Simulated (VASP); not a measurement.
Runs of VASP 6.6.1 on SiO2. Symmetry: Fm-3m, No. 225, cubic system. The conventional cell has a = 4.528 Å, b = 4.528 Å, c = 4.528 Å, α = 90.00°, β = 90.00°, γ = 90.00°. Within 2.6 Å of Si (site symmetry m-3m) lie 8 O at 1.96 Å. Within 2.6 Å of O (site symmetry -43m) lie 4 Si at 1.96 Å and 6 O at 2.26 Å. 

```tsv
level	k mesh	cutoff (eV)	smearing	grid for exact exchange (PRECFOCK)	share of exact exchange	screening parameter	gap on the mesh (eV)	pressure (GPa)
PBE-based screened hybrid with 5 % exact exchange	4 × 4 × 4	520	gaussian 0.01 eV	Normal	0.05	0.2078 1/Å	2.35	(a)
PBE	6 × 6 × 6	600	gaussian 0.05 eV	-	-	-	2.06	10.0
PBE	6 × 6 × 6	600	gaussian 0.01 eV	-	-	-	2.06	10.0
PBE-based screened hybrid with 35 % exact exchange	4 × 4 × 4	520	gaussian 0.01 eV	Normal	0.35	0.1 1/Å	(b)	-9.9
PBE-based global hybrid with 100 % exact exchange	4 × 4 × 4	520	gaussian 0.01 eV	Normal	1	-	11.71	-40.8
PBE	6 × 6 × 6	600	fermi-dirac 0.001 eV	-	-	-	2.06	10.0
```

Alike in all rows: task single point; potentials or basis VASP PAW PBE potentials, release 64 (Si, O); no spin polarisation; cell as given.

Estimate the missing entries.

(a) 7.2; (b) 4.74.

Caveats: some runs use coarse meshes; the structure was generated, so it needn't be the stable form of SiO2; the PAW data sets were made with another functional, which shifts forces and pressure a little (at least some runs); the cell stands under pressure (at least some runs).

A k mesh can miss the band edges.

Run times: 6 timed runs behind this (inputs of 3 atoms) needed 8.9 s to 4.2 min of wall time each (median 83 s), on one MPI rank of Intel Xeon 8259CL. Launch command: `mpirun -np 1 vasp_std > vasp.out`. The hosts were shared, so the times are rough.
